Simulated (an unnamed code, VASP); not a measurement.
CdS: VASP beside the unnamed code

```xyz
4
Lattice="4.0737 0.0000 0.0000 -2.0369 3.5280 0.0000 0.0000 0.0000 6.6389" Properties=species:S:1:pos:R:3 pbc="T T T"
Cd    2.0369    1.1760    3.3225
Cd    0.0000    2.3520    0.0031
S     2.0369    1.1760    5.8192
S     0.0000    2.3520    2.4998
```

Alike in both runs: functional LDA; k mesh 9 × 9 × 4; occupations gaussian, width 0.02 eV; no spin polarisation.

The unnamed code relaxed the structure, and its values are those at the end. VASP's run is a single point on that final structure, the one shown.

|  | VASP | unnamed code |
| --- | --- | --- |
| version | VASP 6.6.1 | unnamed code |
| potentials or method | VASP PAW LDA potentials, release 64 (Cd, S), cutoff 520 eV | scalar-relativistic, plane waves, PAW |
| valence electrons in the cell | 36 | 52 |

```tsv
	VASP	unnamed code	unnamed code less VASP
gap on the k mesh at the Fermi level (eV)	1.06	1.03	-0.029
least direct gap on the mesh (eV)	1.06	1.03	-0.029
pressure (GPa)	0.5	0.0	-0.54
```

LDA's correlation is that of Perdew and Zunger in VASP and of Perdew and Wang (1992) in the unnamed code. VASP's potentials hold 36 valence electrons a cell and the unnamed code's 52, so a difference there can come from the potentials and not from the codes.

Run times:

|  | VASP | unnamed code |
| --- | --- | --- |
| wall time | not given | 64 s |
| run on | 1 core | 2 threads |
| processor | Intel Xeon 6975P-C (Granite Rapids) | Intel Xeon Platinum 8259CL (Skylake/Cascade Lake) |
| launch command | `mpirun -np 1 vasp_std > vasp.out` | `dft run input.yaml --threads 2 --pin off --max-ram 6144MiB --backend cpu --events-out ev --progress --plain --runs-dir out` |

Each run was timed once on a shared host, so it is rough. The unnamed code's time covers its whole relaxation, of 6 steps. The unnamed code was a development build.
